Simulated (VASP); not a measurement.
Input of a VASP 6.6.1 run:

The input INCAR:

```
ALGO = Normal
EDIFF = 1E-6
ENCUT = 500
GGA_COMPAT = False
ISIF = 2
ISMEAR = -1
LASPH = True
LCHARG = False
LREAL = False
LWAVE = False
NBANDS = 13
NELM = 120
PREC = Accurate
SIGMA = 0.1
```

The input KPOINTS:

```
k-points
0
Gamma
  18 18 18
```

File POSCAR:

```
Ge
1.0
   -1.2142874121      1.2142874121      1.2142874121
    1.2142874121     -1.2142874121      1.2142874121
    1.2142874121      1.2142874121     -1.2142874121
Ge
1
Direct
    0.0000000000      0.0000000000      0.0000000000
```

Potentials or basis: VASP PAW LDA potentials, release 64 (Ge_d).

The run is started by

```console
$ cat potpaw_LDA.64/Ge_d/POTCAR > POTCAR
$ mpirun -np 1 vasp_std > vasp.out
```

(1) What does it give for the band gap on the k mesh?

(2) Estimate the pressure.

Answers

(1) zero (bands 7 and 8 overlap by 26.89 eV).

(2) 580.5 GPa.

Caveat: the cell stands under pressure.

The LDA single point behind this took 8.6 s (wall time) on one MPI rank of Intel Xeon 8481C. The host was shared with other jobs, which can slow a run.
